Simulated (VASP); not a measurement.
# Ge in VASP: single point with PBE+D3(BJ)

Aim: the single point of Ge with PBE+D3(BJ).

All numbers are computed with VASP 6.6.1; they aren't measurements. Logs are shortened: lines on timing, memory, paths and dates and some standing lists are left out, and cuts for length are marked.

## 1. The cell of the first run

The cell holds a slab with vacuum, 2 atoms: a = 4.021 Å, b = 4.021 Å, c = 21.660 Å, α = 90.00°, β = 90.00°, γ = 120.00°.

## 2. Single point, PBE+D3(BJ)

File INCAR:

```
PREC     = Accurate       # precision mode
ENCUT    = 410            # plane-wave cutoff, eV
EDIFF    = 1E-6           # SCF threshold, eV
ISMEAR   = 0              # smearing method
SIGMA    = 0.04           # smearing width, eV
LREAL    = False          # projectors in reciprocal space
LASPH    = True           # aspherical terms in the spheres
NELM     = 120            # most SCF steps
ALGO     = Normal         # electronic algorithm
ISIF     = 2              # what is computed and relaxed
LWAVE    = False          # write WAVECAR
LCHARG   = False          # write CHGCAR
LDIPOL   = True         
IDIPOL   = 3            
DIPOL    = 0.5 0.5 0.631
GGA      = PE             # functional
IVDW     = 12             # dispersion correction
NBANDS   = 21             # bands
GGA_COMPAT= False        
NELMDL   = -8
```

File KPOINTS:

```
regular mesh
0
Gamma
  12 12 1
```

File POSCAR:

```
Ge
1.0
    4.0211921381      0.0000000000      0.0000000000
   -2.0105960691      3.4824545451      0.0000000000
    0.0000000000      0.0000000000     21.6600000000
Ge
2
Direct
    0.0000000000      0.0000000000      0.6136351574
    0.6666666667      0.3333333333      0.6475663460
```

Potentials or basis: VASP PAW PBE potentials, release 64 (Ge_d).

On the command line:

```console
> cat potpaw_PBE.64/Ge_d/POTCAR > POTCAR
> mpirun -np 1 vasp_std > vasp.out
```

OUTCAR:

```text
PREC = Accurate
   ENCUT = 410
   EDIFF = 1E-6
   ISMEAR = 0
   LREAL = False
   LASPH = True
   NELM = 120
   ISIF = 2
   GGA = PE
   IVDW = 12
   NELMDL = -8
 IVDW          = 12

 ion  position               nearest neighbor table
   1  0.000  0.000  0.614-   2 2.44   2 2.44   2 2.44
   2  0.667  0.333  0.648-   1 2.44   1 2.44   1 2.44

  LATTYP: Found a hexagonal cell.
 ALAT       =     4.0211921381
 C/A-ratio  =     5.3864623366

  Lattice vectors:

 A1 = (   4.0211921381,   0.0000000000,   0.0000000000)
 A2 = (  -2.0105960691,   3.4824545451,   0.0000000000)
 A3 = (   0.0000000000,   0.0000000000,  21.6600000000)

Analysis of symmetry for initial positions (statically):
=====================================================================
 Subroutine PRICEL returns:
 Original cell was already a primitive cell.

 Routine SETGRP: Setting up the symmetry group for a
 hexagonal supercell.

 Subroutine GETGRP returns: Found 12 space group operations
 (whereof  6 operations were pure point group operations)
 out of a pool of 24 trial point group operations.

The static configuration has the point symmetry C_3v.
 The point group associated with its full space group is D_3d.

Analysis of symmetry for dynamics (positions and initial velocities):
=====================================================================
 Subroutine PRICEL returns:
 Original cell was already a primitive cell.

 Routine SETGRP: Setting up the symmetry group for a
 hexagonal supercell.

 Subroutine GETGRP returns: Found 12 space group operations
 (whereof  6 operations were pure point group operations)
 out of a pool of 24 trial point group operations.

The dynamic configuration has the point symmetry C_3v.
 The point group associated with its full space group is D_3d.

 Subroutine INISYM returns: Found 12 space group operations
 (whereof  6 operations are pure point group operations),
 and found     1 'primitive' translations

----------------------------------------------------------------------------------------

                                     Primitive cell

  volume of cell :     303.3184

  direct lattice vectors                    reciprocal lattice vectors
     4.021192138  0.000000000  0.000000000     0.248682472  0.143576892  0.000000000
    -2.010596069  3.482454545  0.000000000     0.000000000  0.287153784  0.000000000
     0.000000000  0.000000000 21.660000000     0.000000000  0.000000000  0.046168052

  length of vectors
     4.021192138  4.021192138 21.660000000     0.287153784  0.287153784  0.046168052

  position of ions in fractional coordinates (direct lattice)
     0.000000000  0.000000000  0.613635157
     0.666666667  0.333333333  0.647566346

  ion indices of the primitive-cell ions
   primitive index   ion index
                 1           1
                 2           2

----------------------------------------------------------------------------------------

 KPOINTS: regular mesh

Automatic generation of k-mesh.
 Grid dimensions read from file:
 generate k-points for:   12   12    1

 Generating k-lattice:

  Cartesian coordinates                     Fractional coordinates (reciprocal lattice)
     0.020723539  0.011964741  0.000000000     0.083333333  0.000000000  0.000000000
     0.000000000  0.023929482  0.000000000     0.000000000  0.083333333  0.000000000
     0.000000000  0.000000000  0.046168052     0.000000000  0.000000000  1.000000000

  Length of vectors
     0.023929482  0.023929482  0.046168052

  Shift w.r.t. Gamma in fractional coordinates (k-lattice)
     0.000000000  0.000000000  0.000000000

 Subroutine IBZKPT returns following result:
 ===========================================

 Found     19 irreducible k-points:

 Following reciprocal coordinates:
            Coordinates               Weight
  0.000000  0.000000  0.000000      1.000000
  0.083333  0.000000  0.000000      6.000000
  0.166667  0.000000  0.000000      6.000000
  0.250000  0.000000  0.000000      6.000000
  0.333333  0.000000  0.000000      6.000000
  0.416667  0.000000  0.000000      6.000000
[... 11 lines left out ...]
  0.333333  0.250000  0.000000     12.000000
  0.333333  0.333333  0.000000      2.000000
   k-points           NKPTS =     19   k-points in BZ     NKDIM =     19   number of bands    NBANDS=     21
   number of dos      NEDOS =    301   number of ions     NIONS =      2
   total plane-waves  NPLWV = 112896
   dimension x,y,z NGX =    28 NGY =   28 NGZ =  144
   dimension x,y,z NGXF=    56 NGYF=   56 NGZF=  288
   ions per type =               2
   NGX,Y,Z   is equivalent  to a cutoff of  11.58, 11.58, 11.05 a.u.
   NGXF,Y,Z  is equivalent  to a cutoff of  23.15, 23.15, 22.10 a.u.
 SYSTEM =  unknown system
   PREC   = accura    normal or accurate (medium, high low for compatibility)
   ISTART =      0    job   : 0-new  1-cont  2-samecut
   ICHARG =      2    charge: 1-file 2-atom 10-const
   ISPIN  =      1    spin polarized calculation?
   LNONCOLLINEAR =      F non collinear calculations
   LSORBIT =      F    spin-orbit coupling
   LASPH  =      T    aspherical Exc in radial PAW
   ENCUT  =  410.0 eV  30.13 Ry    5.49 a.u.   6.64  6.64 35.76*2*pi/ulx,y,z
   NELM   =    120;   NELMIN=  2; NELMDL= -8     # of ELM steps
   EDIFF  = 0.1E-05   stopping-criterion for ELM
   LREAL  =      F    real-space projection
   EDIFFG = 0.1E-04   stopping-criterion for IOM
   NSW    =      0    number of steps for IOM
   IBRION =     -1    ionic relax: 0-MD 1-quasi-New 2-CG
   NFREE  =      0    steps in history (QN), initial steepest desc. (CG)
   ISIF   =      2    stress and relaxation
   ISYM   =      2    0-nonsym 1-usesym 2-fastsym
   POTIM  = 0.5000    time-step for ionic-motion
   TEBEG  =    0.0;   TEEND  =   0.0 temperature during run
   PSTRESS=    0.0 pullay stress
   NELECT =      28.0000    total number of electrons
   NUPDOWN=      -1.0000    fix difference up-down
   EMIN   =  10.00;   EMAX   =-10.00  energy-range for DOS
   EFERMI =   0.00;   METHOD = LEGACY
   ISMEAR =     0;   SIGMA  =   0.04  broadening in eV -4-tet -1-fermi 0-gaus
   EFERMI_NEDOS =   21; number of points for ismear=-14 and -15
   IALGO  =     38    algorithm
   IMIX   =      4    mixing-type and parameters
     AMIX     =   0.40;   BMIX     =  1.00
     AMIX_MAG =   1.60;   BMIX_MAG =  1.00
  volume/ion in A,a.u.               =     151.66      1023.45
  Fermi-wavevector in a.u.,A,eV,Ry     =   0.739880  1.398170  7.448133  0.547422
  Thomas-Fermi vector in A             =   1.834149
   LORBIT       =      0    0 simple, 1 ext, 2 COOP (PROOUT), +10 PAW based schemes
   GGA     = PE    functional components
   LHFCALC =     F    Hartree Fock is set to
   AEXX    =    0.0000 exact exchange contribution
   IVDW    =    12    specifies the selected vdW correction
   LEPSILON=     F    determine dielectric tensor
   LRPA    =     F    only Hartree local field effects (RPA)
 non-spin polarized calculation
 Gauss-broadening in eV      SIGMA  =   0.04
  energy-cutoff  :      410.00
  volume of cell :      303.32
 maximum number of plane-waves:      5775
 NGX is ok and might be reduce to    28

 dipolmoment           0.000000      0.000000      0.000002 electrons x Angstroem

 number of electron      27.9999977 magnetization

 dipolmoment           0.000000      0.000000     -0.000000 electrons x Angstroem

 Free energy of the ion-electron system (eV)
  ---------------------------------------------------
  ext. energy  EPLUGINS =         0.00000000
  ---------------------------------------------------
  free energy    TOTEN  =        -8.07062274 eV

  energy without entropy =       -8.06999586  energy(sigma->0) =       -8.07030930

 E-fermi :  -3.1192     XC(G=0):  -2.1371

 val. band max:       -3.1192075095   @ k =   0.3333   0.3333   0.0000
 cond. band min:      -3.1192034768   @ k =   0.3333   0.3333   0.0000
 fundamental gap:      0.0000040327
 Fermi energy:        -3.1192054930

 k-point     1 :       0.0000    0.0000    0.0000
  band No.  band energies     occupation
      1     -27.5319      2.00000
      2     -27.5319      2.00000
      3     -27.4782      2.00000
      4     -27.4782      2.00000
      5     -27.4720      2.00000
      6     -27.4242      2.00000
[... 13 lines left out ...]
     20       1.3392      0.00000
     21       2.0098      0.00000

 k-point     2 :       0.0833    0.0000    0.0000
  band No.  band energies     occupation
      1     -27.5352      2.00000
      2     -27.5339      2.00000
      3     -27.4857      2.00000
      4     -27.4747      2.00000
      5     -27.4625      2.00000
      6     -27.4195      2.00000
[... 13 lines left out ...]
     20       1.4205      0.00000
     21       2.0601      0.00000

 k-point     3 :       0.1667    0.0000    0.0000
  band No.  band energies     occupation
      1     -27.5415      2.00000
      2     -27.5379      2.00000
      3     -27.4951      2.00000
      4     -27.4663      2.00000
      5     -27.4508      2.00000
      6     -27.4060      2.00000
[... 13 lines left out ...]
     20       1.8936      0.00000
     21       2.2014      0.00000
[... 337 lines left out ...]
 k-point    18 :       0.3333    0.2500    0.0000
  band No.  band energies     occupation
      1     -27.5608      2.00000
      2     -27.5371      2.00000
      3     -27.5312      2.00000
      4     -27.4361      2.00000
      5     -27.3939      2.00000
      6     -27.3702      2.00000
[... 13 lines left out ...]
     20       3.9821      0.00000
     21       4.3559      0.00000

 k-point    19 :       0.3333    0.3333    0.0000
  band No.  band energies     occupation
      1     -27.5631      2.00000
      2     -27.5346      2.00000
      3     -27.5346      2.00000
      4     -27.4333      2.00000
      5     -27.3817      2.00000
      6     -27.3714      2.00000
[... 13 lines left out ...]
     20       3.8276      0.00000
     21       4.0304      0.00000

------------------------ aborting loop because EDIFF is reached ----------------------------------------

 vacuum level on the upper side and lower side of the slab       (xc-potential included)        -0.008        -0.008

 Edisp (eV)   -0.30865

 E8    (eV) :    -0.1476

  FORCE on cell =-STRESS in cart. coord.  units (eV):
  Direction    XX          YY          ZZ          XY          YZ          ZX
  --------------------------------------------------------------------------------------
  -------------------------------------------------------------------------------------
  Total      -0.25634    -0.25634    -0.26107     0.00000     0.00000    -0.00000
  in kB      -1.35405    -1.35405    -1.37899     0.00000     0.00000    -0.00000
  external pressure =       -1.36 kB  Pullay stress =        0.00 kB

 VOLUME and BASIS-vectors are now :
 -----------------------------------------------------------------------------
  energy-cutoff  :      410.00
  volume of cell :      303.32
      direct lattice vectors                 reciprocal lattice vectors
     4.021192138  0.000000000  0.000000000     0.248682472  0.143576892  0.000000000
    -2.010596069  3.482454545  0.000000000     0.000000000  0.287153784  0.000000000
     0.000000000  0.000000000 21.660000000     0.000000000  0.000000000  0.046168052

 POSITION                                       TOTAL-FORCE (eV/Angst)
 -----------------------------------------------------------------------------------
      0.00000      0.00000     13.29134         0.000000     -0.000000      0.200517
      2.01060      1.16082     14.02629        -0.000000      0.000000     -0.200517
 -----------------------------------------------------------------------------------
    total drift:                                0.000005     -0.000003     -0.000241

  FREE ENERGIE OF THE ION-ELECTRON SYSTEM (eV)
  ---------------------------------------------------
  free  energy   TOTEN  =        -8.3792745777 eV

  energy  without entropy=       -8.3786477004  energy(sigma->0) =       -8.37896114

 vacuum level on the upper side and lower side of the slab         1.281         1.281
```

Wall time 2.7 min (1 thread of Intel Xeon 8481C, shared host); peak memory 0.35 GiB.

Results:

```
Free energy                : -8.3793 eV
Largest force              : 0.201 eV/Å
Band gap on the k mesh     : zero (filled and empty bands touch)
Dispersion energy per atom : -0.154 eV
```

Forces on the atoms (eV/Å):
```
Ge   0.000  0.000  0.201
Ge   0.000  0.000 -0.201
```
